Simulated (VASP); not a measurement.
# TaS2 in VASP: single point with LDA

Aim: the single point of TaS2 with LDA.

Program: VASP 6.6.1. These are calculated values, not measurements. Logs are shortened: lines on timing, memory, paths and dates and some standing lists are left out, and cuts for length are marked.

### 1 The cell of the first run

The cell holds a slab with vacuum, 3 atoms: a = 3.230 Å, b = 3.230 Å, c = 24.320 Å, α = 90.00°, β = 90.00°, γ = 120.00°.

### 2 Single point, LDA

File INCAR:

```
  ALGO = Normal
  DIPOL = 0.5 0.5 0.378
  EDIFF = 1E-6
  ENCUT = 400
  GGA_COMPAT = F
  IDIPOL = 3
  ISIF = 2
  ISMEAR = 0
  LASPH = T
  LCHARG = T
  LDIPOL = T
  LELF = T
  LREAL = F
  LVACPOTAV = T
  LVHAR = T
  LWAVE = F
  NBANDS = 18
  NELM = 120
  NELMDL = -8
  PREC = Accurate
  SIGMA = 0.04
```

File KPOINTS:

```
k-points
0
Gamma
  12 12 1
```

File POSCAR:

```
TaS2
1.0
    3.2296401448      0.0000000000      0.0000000000
   -1.6148200724      2.7969504105      0.0000000000
    0.0000000000      0.0000000000     24.3200000000
S Ta
2 1
Direct
    0.6666666667      0.3333333333      0.3132686921
    0.6666666667      0.3333333333      0.4421037084
    0.3333333333      0.6666666667      0.3779307606
```

Potentials or basis: VASP PAW LDA potentials, release 64 (S, Ta_pv).

Command:

```
$ cat potpaw_LDA.64/S/POTCAR potpaw_LDA.64/Ta_pv/POTCAR > POTCAR
$ mpirun -np 1 vasp_std > vasp.out
```

OUTCAR:

```text
EDIFF = 1E-6
   ENCUT = 400
   ISIF = 2
   ISMEAR = 0
   LASPH = T
   LREAL = F
   NELM = 120
   NELMDL = -8
   PREC = Accurate

 ion  position               nearest neighbor table
   1  0.667  0.333  0.313-   3 2.44   3 2.44   3 2.44
   2  0.667  0.333  0.442-   3 2.43   3 2.43   3 2.43
   3  0.333  0.667  0.378-   2 2.43   2 2.43   2 2.43   1 2.44   1 2.44   1 2.44

  LATTYP: Found a hexagonal cell.
 ALAT       =     3.2296401448
 C/A-ratio  =     7.5302507120

  Lattice vectors:

 A1 = (   3.2296401448,   0.0000000000,   0.0000000000)
 A2 = (  -1.6148200724,   2.7969504105,   0.0000000000)
 A3 = (   0.0000000000,   0.0000000000,  24.3200000000)

Analysis of symmetry for initial positions (statically):
=====================================================================
 Subroutine PRICEL returns:
 Original cell was already a primitive cell.

 Routine SETGRP: Setting up the symmetry group for a
 hexagonal supercell.

 Subroutine GETGRP returns: Found  6 space group operations
 (whereof  6 operations were pure point group operations)
 out of a pool of 24 trial point group operations.

The static configuration has the point symmetry C_3v.

Analysis of symmetry for dynamics (positions and initial velocities):
=====================================================================
 Subroutine PRICEL returns:
 Original cell was already a primitive cell.

 Routine SETGRP: Setting up the symmetry group for a
 hexagonal supercell.

 Subroutine GETGRP returns: Found  6 space group operations
 (whereof  6 operations were pure point group operations)
 out of a pool of 24 trial point group operations.

The dynamic configuration has the point symmetry C_3v.

 Subroutine INISYM returns: Found  6 space group operations
 (whereof  6 operations are pure point group operations),
 and found     1 'primitive' translations

----------------------------------------------------------------------------------------

                                     Primitive cell

  volume of cell :     219.6860

  direct lattice vectors                    reciprocal lattice vectors
     3.229640145  0.000000000  0.000000000     0.309632019  0.178766130  0.000000000
    -1.614820072  2.796950411  0.000000000     0.000000000  0.357532260  0.000000000
     0.000000000  0.000000000 24.320000000     0.000000000  0.000000000  0.041118421

  length of vectors
     3.229640145  3.229640145 24.320000000     0.357532260  0.357532260  0.041118421

  position of ions in fractional coordinates (direct lattice)
     0.666666667  0.333333333  0.313268692
     0.666666667  0.333333333  0.442103708
     0.333333333  0.666666667  0.377930761

  ion indices of the primitive-cell ions
   primitive index   ion index
                 1           1
                 2           2
                 3           3

----------------------------------------------------------------------------------------

 KPOINTS: k-points

Automatic generation of k-mesh.
 Grid dimensions read from file:
 generate k-points for:   12   12    1

 Generating k-lattice:

  Cartesian coordinates                     Fractional coordinates (reciprocal lattice)
     0.025802668  0.014897177  0.000000000     0.083333333  0.000000000  0.000000000
     0.000000000  0.029794355  0.000000000     0.000000000  0.083333333  0.000000000
     0.000000000  0.000000000  0.041118421     0.000000000  0.000000000  1.000000000

  Length of vectors
     0.029794355  0.029794355  0.041118421

  Shift w.r.t. Gamma in fractional coordinates (k-lattice)
     0.000000000  0.000000000  0.000000000

 Subroutine IBZKPT returns following result:
 ===========================================

 Found     19 irreducible k-points:

 Following reciprocal coordinates:
            Coordinates               Weight
  0.000000  0.000000  0.000000      1.000000
  0.083333 -0.000000  0.000000      6.000000
  0.166667 -0.000000  0.000000      6.000000
  0.250000 -0.000000  0.000000      6.000000
  0.333333  0.000000  0.000000      6.000000
  0.416667  0.000000  0.000000      6.000000
[... 11 lines left out ...]
  0.333333  0.250000  0.000000     12.000000
  0.333333  0.333333  0.000000      2.000000
   k-points           NKPTS =     19   k-points in BZ     NKDIM =     19   number of bands    NBANDS=     18
   number of dos      NEDOS =    301   number of ions     NIONS =      3
   total plane-waves  NPLWV =  92160
   dimension x,y,z NGX =    24 NGY =   24 NGZ =  160
   dimension x,y,z NGXF=    48 NGYF=   48 NGZF=  320
   ions per type =               2   1
   NGX,Y,Z   is equivalent  to a cutoff of  12.35, 12.35, 10.94 a.u.
   NGXF,Y,Z  is equivalent  to a cutoff of  24.71, 24.71, 21.87 a.u.
 SYSTEM =  unknown system
   PREC   = accura    normal or accurate (medium, high low for compatibility)
   ISTART =      0    job   : 0-new  1-cont  2-samecut
   ICHARG =      2    charge: 1-file 2-atom 10-const
   ISPIN  =      1    spin polarized calculation?
   LNONCOLLINEAR =      F non collinear calculations
   LSORBIT =      F    spin-orbit coupling
   LASPH  =      T    aspherical Exc in radial PAW
   ENCUT  =  400.0 eV  29.40 Ry    5.42 a.u.   5.27  5.27 39.66*2*pi/ulx,y,z
   NELM   =    120;   NELMIN=  2; NELMDL= -8     # of ELM steps
   EDIFF  = 0.1E-05   stopping-criterion for ELM
   LREAL  =      F    real-space projection
   EDIFFG = 0.1E-04   stopping-criterion for IOM
   NSW    =      0    number of steps for IOM
   IBRION =     -1    ionic relax: 0-MD 1-quasi-New 2-CG
   NFREE  =      0    steps in history (QN), initial steepest desc. (CG)
   ISIF   =      2    stress and relaxation
   ISYM   =      2    0-nonsym 1-usesym 2-fastsym
   POTIM  = 0.5000    time-step for ionic-motion
   TEBEG  =    0.0;   TEEND  =   0.0 temperature during run
   PSTRESS=    0.0 pullay stress
   NELECT =      23.0000    total number of electrons
   NUPDOWN=      -1.0000    fix difference up-down
   EMIN   =  10.00;   EMAX   =-10.00  energy-range for DOS
   EFERMI =   0.00;   METHOD = LEGACY
   ISMEAR =     0;   SIGMA  =   0.04  broadening in eV -4-tet -1-fermi 0-gaus
   EFERMI_NEDOS =   21; number of points for ismear=-14 and -15
   IALGO  =     38    algorithm
   IMIX   =      4    mixing-type and parameters
     AMIX     =   0.40;   BMIX     =  1.00
     AMIX_MAG =   1.60;   BMIX_MAG =  1.00
  volume/ion in A,a.u.               =      73.23       494.17
  Fermi-wavevector in a.u.,A,eV,Ry     =   0.771584  1.458083  8.100121  0.595342
  Thomas-Fermi vector in A             =   1.873033
   LORBIT       =      0    0 simple, 1 ext, 2 COOP (PROOUT), +10 PAW based schemes
   GGA     = CA    functional components
   LHFCALC =     F    Hartree Fock is set to
   AEXX    =    0.0000 exact exchange contribution
   IVDW    =     0    specifies the selected vdW correction
   LEPSILON=     F    determine dielectric tensor
   LRPA    =     F    only Hartree local field effects (RPA)
 non-spin polarized calculation
 Gauss-broadening in eV      SIGMA  =   0.04
  energy-cutoff  :      400.00
  volume of cell :      219.69
 maximum number of plane-waves:      4017
 NGX is ok and might be reduce to    24
   NGX = 11   NGY = 11   NGZ = 79

 dipolmoment           0.000000      0.000000      0.000304 electrons x Angstroem

 number of electron      23.0000004 magnetization

 dipolmoment           0.000000      0.000000     -0.001472 electrons x Angstroem

 Free energy of the ion-electron system (eV)
  ---------------------------------------------------
  ext. energy  EPLUGINS =         0.00000000
  ---------------------------------------------------
  free energy    TOTEN  =       -25.39492778 eV

  energy without entropy =      -25.39298427  energy(sigma->0) =      -25.39395602

 E-fermi :  -3.3641     XC(G=0):  -3.1727

 val. band max:       -3.3892644836   @ k =   0.2500  -0.0000   0.0000
 cond. band min:      -3.2399912440   @ k =   0.3333   0.1667   0.0000
 fundamental gap:      0.1492732397
 Fermi energy:        -3.3641091470

 k-point     1 :       0.0000    0.0000    0.0000
  band No.  band energies     occupation
      1     -37.4425      2.00000
      2     -37.2437      2.00000
      3     -37.2437      2.00000
      4     -17.5150      2.00000
      5     -15.8457      2.00000
      6      -9.1504      2.00000
[... 10 lines left out ...]
     17       1.8027      0.00000
     18       2.4748      0.00000

 k-point     2 :       0.0833   -0.0000    0.0000
  band No.  band energies     occupation
      1     -37.4368      2.00000
      2     -37.2736      2.00000
      3     -37.2504      2.00000
      4     -17.4014      2.00000
      5     -15.8116      2.00000
      6      -9.0147      2.00000
[... 10 lines left out ...]
     17       2.2405      0.00000
     18       2.6118      0.00000

 k-point     3 :       0.1667   -0.0000    0.0000
  band No.  band energies     occupation
      1     -37.4212      2.00000
      2     -37.3542      2.00000
      3     -37.2688      2.00000
      4     -17.0797      2.00000
      5     -15.7149      2.00000
      6      -8.6493      2.00000
[... 10 lines left out ...]
     17       2.8664      0.00000
     18       2.9988      0.00000

 k-point     4 :       0.2500   -0.0000    0.0000
  band No.  band energies     occupation
      1     -37.4624      2.00000
      2     -37.3998      2.00000
      3     -37.2937      2.00000
      4     -16.6071      2.00000
      5     -15.5738      2.00000
      6      -8.2855      2.00000
[... 270 lines left out ...]
      4     -15.4913      2.00000
      5     -15.2231      2.00000
      6      -8.4933      2.00000
[... 10 lines left out ...]
     17       4.0327      0.00000
     18       5.0417      0.00000

 k-point    18 :       0.3333    0.2500    0.0000
  band No.  band energies     occupation
      1     -37.5991      2.00000
      2     -37.4680      2.00000
      3     -37.3488      2.00000
      4     -15.2547      2.00000
      5     -15.1403      2.00000
      6      -8.4531      2.00000
[... 10 lines left out ...]
     17       3.5665      0.00000
     18       4.8845      0.00000

 k-point    19 :       0.3333    0.3333    0.0000
  band No.  band energies     occupation
      1     -37.5668      2.00000
      2     -37.5183      2.00000
      3     -37.3460      2.00000
      4     -15.1710      2.00000
      5     -15.1019      2.00000
      6      -8.5436      2.00000
[... 10 lines left out ...]
     17       3.8482      0.00000
     18       4.2672      0.00000

------------------------ aborting loop because EDIFF is reached ----------------------------------------

 vacuum level on the upper side and lower side of the slab       (xc-potential included)        -0.141        -0.115

  FORCE on cell =-STRESS in cart. coord.  units (eV):
  Direction    XX          YY          ZZ          XY          YZ          ZX
  --------------------------------------------------------------------------------------
  -------------------------------------------------------------------------------------
  Total        1.4111177      1.4111177     -0.0284802     -0.0000000      0.0000000      0.0000000
  in kB       10.2913267     10.2913267     -0.2077068     -0.0000000      0.0000000      0.0000000
  external PRESSURE =       6.7916488 kB  Pullay stress =       0.0000000 kB

 VOLUME and BASIS-vectors are now :
 -----------------------------------------------------------------------------
  energy-cutoff  :      400.00
  volume of cell :      219.69
      direct lattice vectors                 reciprocal lattice vectors
     3.229640145  0.000000000  0.000000000     0.309632019  0.178766130  0.000000000
    -1.614820072  2.796950411  0.000000000     0.000000000  0.357532260  0.000000000
     0.000000000  0.000000000 24.320000000     0.000000000  0.000000000  0.041118421

 POSITION                                       TOTAL-FORCE (eV/Angst)
 -----------------------------------------------------------------------------------
      1.61482      0.93232      7.61869         0.000000     -0.000000      0.076316
      1.61482      0.93232     10.75196        -0.000000      0.000000      0.074458
     -0.00000      1.86463      9.19128        -0.000000      0.000000     -0.150774
 -----------------------------------------------------------------------------------
    total drift:                               -0.000000      0.000000     -0.000354

  FREE ENERGIE OF THE ION-ELECTRON SYSTEM (eV)
  ---------------------------------------------------
  free  energy   TOTEN  =       -25.3949277797 eV

  energy  without entropy=      -25.3929842697  energy(sigma->0) =      -25.39395602

 vacuum level on the upper side and lower side of the slab         2.769         2.799
```

Run time: 82 s. Hardware: 1 thread of Intel Xeon 8481C, shared host; peak memory 0.24 GiB.

What came out:

* Free energy: -25.3949 eV
* Largest force: 0.151 eV/Å
* Band gap on the k mesh: zero (an odd number of electrons rules out a gap without spin polarisation)
* Work function of the upper face: 6.13 eV
* Work function of the lower face: 6.16 eV

Forces on the atoms (eV/Å):
```
S    0.000  0.000  0.076
S    0.000  0.000  0.074
Ta   0.000  0.000 -0.151
```

Caveat: spin-orbit coupling is left out, which moves the levels of the heavy elements; an odd number of electrons without spin polarisation forces a metal; a magnetic or distorted state may lie lower.

The gap in the log of VASP goes by the Fermi energy; the results here count the filled bands.